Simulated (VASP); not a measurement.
# YN (Fm-3m) in VASP: further runs

The runs below take YN through elastic constants, with PBEsol.

Everything below comes from runs of VASP 6.6.1. Logs are shortened: lines on timing, memory, paths and dates and some standing lists are left out, and cuts for length are marked.

### Step 1. The cell of the first run

The structure is cubic, space group Fm-3m (No. 225). Conventional cell: a = 4.847 Å, b = 4.847 Å, c = 4.847 Å, α = 90.00°, β = 90.00°, γ = 90.00°. Within 3.2 Å of Y (site symmetry m-3m) lie 6 N at 2.42 Å. N (site symmetry m-3m) has 6 Y at 2.42 Å within 3.2 Å.

### Step 2. Elastic constants, PBEsol

Contents of INCAR:

```
PREC = Accurate
ENCUT = 600
EDIFF = 1E-8
ISMEAR = -1
SIGMA = 0.1
LREAL = F
LASPH = T
NELM = 120
ALGO = Normal
ISIF = 3
LWAVE = F
LCHARG = T
GGA = PS
NBANDS = 15
IBRION = 6
NFREE = 2
POTIM = 0.015
NSW = 1
GGA_COMPAT = F
```

Contents of KPOINTS:

```
Automatic mesh
0
Gamma
  16 16 16
```

Contents of POSCAR:

```
YN
1.0
    0.0000000000      2.4234233458      2.4234233458
    2.4234233458      0.0000000000      2.4234233458
    2.4234233458      2.4234233458      0.0000000000
Y N
1 1
Direct
    0.0000000000      0.0000000000      0.0000000000
    0.5000000000      0.5000000000      0.5000000000
```

Potentials or basis: VASP PAW PBE potentials, release 64 (Y_sv, N).

Command:

```bash
$ cat potpaw_PBE.64/Y_sv/POTCAR potpaw_PBE.64/N/POTCAR > POTCAR
$ mpirun -np 1 vasp_std > vasp.out
```

OUTCAR:

```text
PREC = Accurate
   ENCUT = 600
   EDIFF = 1E-8
   ISMEAR = -1
   LREAL = F
   LASPH = T
   NELM = 120
   ISIF = 3
   GGA = PS
   IBRION = 6
   NFREE = 2
   POTIM = 0.015
   NSW = 1

 ion  position               nearest neighbor table
   1  0.000  0.000  0.000-   2 2.42   2 2.42   2 2.42   2 2.42   2 2.42   2 2.42
   2  0.500  0.500  0.500-   1 2.42   1 2.42   1 2.42   1 2.42   1 2.42   1 2.42

  LATTYP: Found a face centered cubic cell.
 ALAT       =     4.8468466916

  Lattice vectors:

 A1 = (   0.0000000000,   2.4234233458,   2.4234233458)
 A2 = (   2.4234233458,   0.0000000000,   2.4234233458)
 A3 = (   2.4234233458,   2.4234233458,   0.0000000000)

Analysis of symmetry for initial positions (statically):
=====================================================================
 Subroutine PRICEL returns:
 Original cell was already a primitive cell.

 Routine SETGRP: Setting up the symmetry group for a
 face centered cubic supercell.

 Subroutine GETGRP returns: Found 48 space group operations
 (whereof 48 operations were pure point group operations)
 out of a pool of 48 trial point group operations.

The static configuration has the point symmetry O_h .

Analysis of symmetry for dynamics (positions and initial velocities):
=====================================================================
 Subroutine PRICEL returns:
 Original cell was already a primitive cell.

 Routine SETGRP: Setting up the symmetry group for a
 face centered cubic supercell.

 Subroutine GETGRP returns: Found 48 space group operations
 (whereof 48 operations were pure point group operations)
 out of a pool of 48 trial point group operations.

The dynamic configuration has the point symmetry O_h .

 Subroutine INISYM returns: Found 48 space group operations
 (whereof 48 operations are pure point group operations),
 and found     1 'primitive' translations

----------------------------------------------------------------------------------------

                                     Primitive cell

  volume of cell :      28.4654

  direct lattice vectors                    reciprocal lattice vectors
     0.000000000  2.423423346  2.423423346    -0.206319709  0.206319709  0.206319709
     2.423423346  0.000000000  2.423423346     0.206319709 -0.206319709  0.206319709
     2.423423346  2.423423346  0.000000000     0.206319709  0.206319709 -0.206319709

  length of vectors
     3.427238163  3.427238163  3.427238163     0.357356219  0.357356219  0.357356219

  position of ions in fractional coordinates (direct lattice)
     0.000000000  0.000000000  0.000000000
     0.500000000  0.500000000  0.500000000

  ion indices of the primitive-cell ions
   primitive index   ion index
                 1           1
                 2           2

----------------------------------------------------------------------------------------

 KPOINTS: Automatic mesh

Automatic generation of k-mesh.
 Grid dimensions read from file:
 generate k-points for:   16   16   16

 Generating k-lattice:

  Cartesian coordinates                     Fractional coordinates (reciprocal lattice)
    -0.012894982  0.012894982  0.012894982     0.062500000  0.000000000  0.000000000
[... 112 lines left out ...]
  Direction    XX          YY          ZZ          XY          YZ          ZX
  --------------------------------------------------------------------------------------
  -------------------------------------------------------------------------------------
  Total        0.1298036      0.1298036      0.1298036      0.0000000     -0.0000000     -0.0000000
  in kB        7.3059938      7.3059938      7.3059938      0.0000000     -0.0000000     -0.0000000
  external PRESSURE =       7.3059938 kB  Pullay stress =       0.0000000 kB
[... 89 lines left out ...]
  FREE ENERGIE OF THE ION-ELECTRON SYSTEM (eV)
  ---------------------------------------------------
  free  energy   TOTEN  =       -19.1240760791 eV

  energy  without entropy=      -19.1220238598  energy(sigma->0) =      -19.12304997

[... ionic steps 4 to 14 ...]

--------------------------------------- Ionic step       15  -------------------------------------------

 number of electron      16.0000001 magnetization

------------------------ aborting loop because EDIFF is reached ----------------------------------------
[... 67 lines left out ...]
--------------------------------------- Ionic step       17  -------------------------------------------

 number of electron      16.0000000 magnetization

 Free energy of the ion-electron system (eV)
  ---------------------------------------------------
  ext. energy  EPLUGINS =         0.00000000
  ---------------------------------------------------
  free energy    TOTEN  =       -19.13336929 eV

  energy without entropy =      -19.13148141  energy(sigma->0) =      -19.13242535

 E-fermi :   4.2688     XC(G=0): -11.5730

 val. band max:        4.2411240880   @ k =   0.5000   0.5000   0.0000
 cond. band min:       4.3018260781   @ k =   0.0000   0.4375   0.4375
 fundamental gap:      0.0607019900
 Fermi energy:         4.2687977273

 k-point     1 :       0.0000    0.0000    0.0000
  band No.  band energies     occupation
      1     -36.4170      2.00000
      2     -16.0621      2.00000
      3     -16.0620      2.00000
      4     -16.0620      2.00000
      5      -8.7751      2.00000
      6       4.1556      1.51225
      7       4.1556      1.51225
      8       4.1560      1.51100
      9       7.2953      0.00000
     10       7.2976      0.00000
     11       7.2976      0.00000
     12       8.4734      0.00000
     13       9.3685      0.00000
     14       9.3714      0.00000
[... 401 lines left out ...]
      2     -16.1986      2.00000
      3     -16.0906      2.00000
      4     -16.0628      2.00000
      5      -8.5765      2.00000
      6       3.4326      1.99953
      7       3.7073      1.99274
      8       3.9630      1.91022
      9       7.3040      0.00000
     10       7.4452      0.00000
     11       7.7685      0.00000
     12       8.9428      0.00000
     13       9.8077      0.00000
     14      10.1163      0.00000
     15      15.6463      0.00000

 [... further k-points ...]

------------------------ aborting loop because EDIFF is reached ----------------------------------------

  FORCE on cell =-STRESS in cart. coord.  units (eV):
  Direction    XX          YY          ZZ          XY          YZ          ZX
  --------------------------------------------------------------------------------------
  -------------------------------------------------------------------------------------
  Total        0.1376708      0.1280487      0.1280487      0.0000000      0.0000000     -0.0000000
  in kB        7.7488014      7.2072203      7.2072203      0.0000000      0.0000000     -0.0000000
  external PRESSURE =       7.3877474 kB  Pullay stress =       0.0000000 kB
[... 17 lines left out ...]
  FREE ENERGIE OF THE ION-ELECTRON SYSTEM (eV)
  ---------------------------------------------------
  free  energy   TOTEN  =       -19.1333692861 eV

  energy  without entropy=      -19.1314814090  energy(sigma->0) =      -19.13242535

 INTERNAL STRAIN TENSORS FROM STRAINED CELLS
 ============================================

 INTERNAL STRAIN TENSOR FOR ION    1 for displacements in x,y,z  (eV/Angst):
          X           Y           Z          XY          YZ          ZX
  --------------------------------------------------------------------------------
  x     0.00000     0.00000     0.00000     0.00000    -0.00000     0.00000
  y     0.00000     0.00000     0.00000     0.00000    -0.00000     0.00000
  z    -0.00000    -0.00000    -0.00000    -0.00000     0.00000     0.00000

 INTERNAL STRAIN TENSORS FROM DISPLACED ATOMS
 ============================================

 INTERNAL STRAIN TENSOR FOR ION    1 for displacements in x,y,z  (eV/Angst):
          X           Y           Z          XY          YZ          ZX
  --------------------------------------------------------------------------------
  x     0.00000     0.00000     0.00000     0.00000     0.00000     0.00000
  y     0.00000     0.00000     0.00000     0.00000     0.00000     0.00000
  z     0.00000     0.00000     0.00000     0.00000     0.00000     0.00000

 INTERNAL STRAIN TENSOR FOR ION    2 for displacements in x,y,z  (eV/Angst):
          X           Y           Z          XY          YZ          ZX
  --------------------------------------------------------------------------------
  x     0.00000     0.00000     0.00000     0.00000     0.00000     0.00000
  y     0.00000     0.00000     0.00000     0.00000     0.00000     0.00000
  z     0.00000     0.00000     0.00000     0.00000     0.00000     0.00000

 Eigenvectors and eigenvalues of the dynamical matrix
 ----------------------------------------------------

   1 f  =    5.915934 THz    37.170907 2PiTHz  197.334305 cm-1    24.466325 meV
             X         Y         Z           dx          dy          dz
      0.000000  0.000000  0.000000     0.000000    0.368408    0.000000
      2.423423  2.423423  2.423423     0.000000   -0.929664    0.000000
[... 21 lines left out ...]
   6 f/i=    0.002851 THz     0.017912 2PiTHz    0.095092 cm-1     0.011790 meV
             X         Y         Z           dx          dy          dz
      0.000000  0.000000  0.000000     0.000000    0.000000    0.929664
      2.423423  2.423423  2.423423     0.000000    0.000000    0.368408

--------------------------------------------------------------------------------------------------------

 ELASTIC MODULI CONTR FROM IONIC RELAXATION (kBar)
 Direction    XX          YY          ZZ          XY          YZ          ZX
 --------------------------------------------------------------------------------
 XX           0.0000      0.0000      0.0000      0.0000      0.0000      0.0000
 YY           0.0000      0.0000      0.0000      0.0000      0.0000      0.0000
 ZZ           0.0000      0.0000      0.0000      0.0000      0.0000      0.0000
 XY           0.0000      0.0000      0.0000      0.0000      0.0000      0.0000
 YZ           0.0000      0.0000      0.0000      0.0000      0.0000      0.0000
 ZX           0.0000      0.0000      0.0000      0.0000      0.0000      0.0000
 --------------------------------------------------------------------------------

 TOTAL ELASTIC MODULI (kBar)
 Direction    XX          YY          ZZ          XY          YZ          ZX
 --------------------------------------------------------------------------------
 XX        3553.2190    827.1423    827.1423      0.0000     -0.0000      0.0000
 YY         827.1423   3553.2190    827.1423      0.0000      0.0000     -0.0000
 ZZ         827.1423    827.1423   3553.2190     -0.0000      0.0000     -0.0000
 XY           0.0000      0.0000     -0.0000   1258.6971     -0.0000      0.0000
 YZ          -0.0000      0.0000      0.0000     -0.0000   1258.6971     -0.0000
 ZX           0.0000     -0.0000     -0.0000      0.0000     -0.0000   1258.6971
 --------------------------------------------------------------------------------
```

Run time: 30 min. Hardware: 1 thread of Intel Xeon Platinum 8559C (Emerald Rapids), shared host; peak memory 1.1 GiB.

Results:

```yaml
Elastic_constants_C11_C12_C44: 356, 83, 126 GPa
Voigt_bulk_modulus: 174 GPa
Highest_phonon_frequency_at_Γ: 197 cm⁻¹
```

Phonon frequencies in cm⁻¹ (negative: imaginary):
```tsv
q point	frequencies
(0.000, 0.000, 0.000)	0 0 0 197 197 197
```

Elastic tensor in Voigt notation (GPa, in the Cartesian axes of the cell as first typed):
```
356  83  83   0   0   0
 83 356  83   0   0   0
 83  83 356   0   0   0
  0   0   0 126   0   0
  0   0   0   0 126   0
  0   0   0   0   0 126
```

Clamped-ion elastic tensor (GPa):
```
356  83  83   0   0   0
 83 356  83   0   0   0
 83  83 356   0   0   0
  0   0   0 126   0   0
  0   0   0   0 126   0
  0   0   0   0   0 126
```

Pressure term: the cell is under a pressure of 0.73 GPa, the mean of the first three numbers on the first "in kB" line of OUTCAR. With IBRION = 6, VASP's tables follow a convention in which the nine constants of the upper-left block (C11, C12, …, C33) lack the cell's pressure, while stability, moduli and sound speeds follow from the slopes of stress against strain, which include it. So 0.73 GPa was added to those nine, and the others, such as C44, are unchanged. That makes C11 356 GPa in place of 355. The table in the OUTCAR excerpt is as VASP printed it.

Caveat: the PAW data sets were made with another functional, which shifts forces and pressure a little.

### Step 3. Elastic constants, PBEsol

This run uses another cell than the first one, of 14.00 Å³/atom.

Contents of INCAR:

```
ALGO = Normal
EDIFF = 1E-8
ENCUT = 600
GGA = PS
GGA_COMPAT = False
IBRION = 6
ISIF = 3
ISMEAR = -1
LASPH = True
LCHARG = False
LREAL = False
LWAVE = False
NELM = 120
NFREE = 2
NSW = 1
POTIM = 0.015
PREC = Accurate
SIGMA = 0.1
```

Contents of KPOINTS:

```
k-points
0
Gamma
  16 16 16
```

Contents of POSCAR:

```
YN
1.0
    0.0000000000      2.4099928500      2.4099928500
    2.4099928500      0.0000000000      2.4099928500
    2.4099928500      2.4099928500      0.0000000000
Y N
1 1
Direct
    0.0000000000      0.0000000000      0.0000000000
    0.5000000000      0.5000000000      0.5000000000
```

Potentials or basis: VASP PAW PBE potentials, release 64 (Y_sv, N).

Command:

```bash
$ cat potpaw_PBE.64/Y_sv/POTCAR potpaw_PBE.64/N/POTCAR > POTCAR
$ mpirun -np 1 vasp_std > vasp.out
```

It took 37 min on 1 thread of AMD EPYC 9R45 (Zen 5), shared host; peak memory 0.87 GiB.

Results (log left out):

* Elastic constants C11, C12, C44: 385, 88, 127 GPa
* Voigt bulk modulus: 187 GPa
* Highest phonon frequency at Γ: 210 cm⁻¹

Phonon frequencies in cm⁻¹ (negative: imaginary):
| q point | frequencies |
| --- | --- |
| (0.000, 0.000, 0.000) | 0 0 0 210 210 210 |

Elastic tensor in Voigt notation (GPa, in the Cartesian axes of the cell as first typed):
```
385  88  88   0   0   0
 88 385  88   0   0   0
 88  88 385   0   0   0
  0   0   0 127   0   0
  0   0   0   0 127   0
  0   0   0   0   0 127
```

Clamped-ion elastic tensor (GPa):
```
385  88  88   0   0   0
 88 385  88   0   0   0
 88  88 385   0   0   0
  0   0   0 127   0   0
  0   0   0   0 127   0
  0   0   0   0   0 127
```

Pressure term: here the cell is under a pressure of 3.7 GPa, so 3.7 GPa was added to the nine constants of the upper-left block (C11, C12, …, C33). That makes C11 385 GPa in place of 381, and the Voigt bulk modulus 187 GPa in place of 183.

Caveat: the cell is under stress, which shifts elastic constants; the PAW data sets were made with another functional, which shifts forces and pressure a little.
